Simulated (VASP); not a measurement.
Cu: single point with r2SCAN

Cu:

```xyz
1
Lattice="-1.4331 1.4331 1.3555 1.4331 -1.4331 1.3555 1.4331 1.4331 -1.3555" Properties=species:S:1:pos:R:3 pbc="T T T"
Cu    0.0000    0.0000    0.0000
```

* Program: VASP 6.6.1
* Task: single point
* Functional: r2SCAN
* Potentials or basis: VASP PAW PBE potentials, release 64 (Cu_sv_GW)
* Cutoff: 900 eV
* k mesh: 20 × 20 × 20
* Occupations: gaussian, width 0.1 eV
* Spin: no spin polarisation

The pressure is 4.4 GPa and the band gap on the k mesh is zero (an odd number of electrons rules out a gap without spin polarisation).

Stress tensor (GPa, compression positive):
```
4.32 0.00 0.00
0.00 4.32 0.00
0.00 0.00 4.50
```

Levels at points of the mesh, in eV from the Fermi level:
```
           k point  band 8  band 9  band 10  band 11  band 12  band 13
(0.00, 0.00, 0.00)   -3.29   -2.42    -2.16    26.05    26.05    27.66
(0.50, 0.00, 0.00)   -2.04   -1.43    -0.68     5.15    18.25    18.60
(0.50, 0.50, 0.00)   -2.22   -1.47    -1.15     4.50    19.77    20.39
(0.50, 0.50, 0.50)   -1.65   -1.58     8.10     8.10    10.43    13.86
```

Run time: 9.5 min on 1 thread of Intel(R) Xeon(R) Platinum 8259CL CPU @ 2.50GHz (Skylake/Cascade Lake), on a shared host, peak memory 0.41 GiB.

Caveat: the cell stands under pressure; the PAW data sets were made with another functional, which shifts forces and pressure a little.
